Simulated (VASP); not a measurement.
Input of a VASP 6.6.1 run:

File POSCAR.step1:

```
KTaO3
1.0
    3.8789760156      0.0000000000      0.0000000000
    0.0000000000      3.8789760156      0.0000000000
    0.0000000000      0.0000000000      3.8789760156
Ta K O
1 1 3
Direct
    0.0000000000      0.0000000000      0.0000000000
    0.5000000000      0.5000000000      0.5000000000
    0.0000000000      0.0000000000      0.5000000000
    0.0000000000      0.5000000000      0.0000000000
    0.5000000000      0.0000000000      0.0000000000
```

Contents of POSCAR.step2:

```
KTaO3
1.0
    3.9343974464      0.0000000000      0.0000000000
    0.0000000000      3.9343974464      0.0000000000
    0.0000000000      0.0000000000      3.9343974464
Ta K O
1 1 3
Direct
    0.0000000000      0.0000000000      0.0000000000
    0.5000000000      0.5000000000      0.5000000000
    0.0000000000      0.0000000000      0.5000000000
    0.0000000000      0.5000000000      0.0000000000
    0.5000000000      0.0000000000      0.0000000000
```

File POSCAR.step3:

```
KTaO3
1.0
    3.9883000000      0.0000000000      0.0000000000
    0.0000000000      3.9883000000      0.0000000000
    0.0000000000      0.0000000000      3.9883000000
Ta K O
1 1 3
Direct
    0.0000000000      0.0000000000      0.0000000000
    0.5000000000      0.5000000000      0.5000000000
    0.0000000000      0.0000000000      0.5000000000
    0.0000000000      0.5000000000      0.0000000000
    0.5000000000      0.0000000000      0.0000000000
```

Contents of POSCAR.step4:

```
KTaO3
1.0
    4.0407836503      0.0000000000      0.0000000000
    0.0000000000      4.0407836503      0.0000000000
    0.0000000000      0.0000000000      4.0407836503
Ta K O
1 1 3
Direct
    0.0000000000      0.0000000000      0.0000000000
    0.5000000000      0.5000000000      0.5000000000
    0.0000000000      0.0000000000      0.5000000000
    0.0000000000      0.5000000000      0.0000000000
    0.5000000000      0.0000000000      0.0000000000
```

The input POSCAR.step5:

```
KTaO3
1.0
    4.0919382409      0.0000000000      0.0000000000
    0.0000000000      4.0919382409      0.0000000000
    0.0000000000      0.0000000000      4.0919382409
Ta K O
1 1 3
Direct
    0.0000000000      0.0000000000      0.0000000000
    0.5000000000      0.5000000000      0.5000000000
    0.0000000000      0.0000000000      0.5000000000
    0.0000000000      0.5000000000      0.0000000000
    0.5000000000      0.0000000000      0.0000000000
```

The input INCAR:

```
SYSTEM = KTaO3
GGA = CA
ISMEAR = 0
SIGMA = 0.03
LWAVE = .FALSE.
LCHARG = .FALSE.
ISIF = 2
NSW = 0
PREC = Accurate
LASPH = .TRUE.
LREAL = .FALSE.
ALGO = Normal
EDIFF = 1E-7
NELM = 120
GGA_COMPAT = .FALSE.
ENCUT = 520
EFERMI = MIDGAP
```

Contents of KPOINTS:

```
Automatic mesh
0
Gamma
  6 6 6
  0 0 0
```

Potentials or basis: VASP PAW LDA potentials, release 64 (Ta_pv, K_sv, O).

Launch:

```bash
$ cat potpaw_LDA.64/Ta_pv/POTCAR potpaw_LDA.64/K_sv/POTCAR potpaw_LDA.64/O/POTCAR > POTCAR
$ cp POSCAR.step1 POSCAR
$ mpirun -np 1 vasp_std > vasp.out
$ cp POSCAR.step2 POSCAR
$ mpirun -np 1 vasp_std > vasp.out
$ cp POSCAR.step3 POSCAR
$ mpirun -np 1 vasp_std > vasp.out
$ cp POSCAR.step4 POSCAR
$ mpirun -np 1 vasp_std > vasp.out
$ cp POSCAR.step5 POSCAR
$ mpirun -np 1 vasp_std > vasp.out
```

Question: Predict the pressure derivative of the bulk modulus.

Answer: 4.5 (rough: it moves with the points fitted).

Question: Predict the bulk modulus.

Answer: 217 GPa.

Energy against volume, from the lowest point:
```tsv
volume (Å³/atom)	energy (meV/atom)
11.673	31.79
12.180	0.12
12.688	0.00
13.196	25.13
13.703	70.37
```

Caveat: spin-orbit coupling is left out, which moves the levels of the heavy elements. LDA usually gives volumes a few per cent too small.

Time and hardware: the LDA equation of state behind this (5 atoms in its input) took 5.8 min on one MPI rank of AMD EPYC 7571. The host was shared with other jobs, which can slow a run.
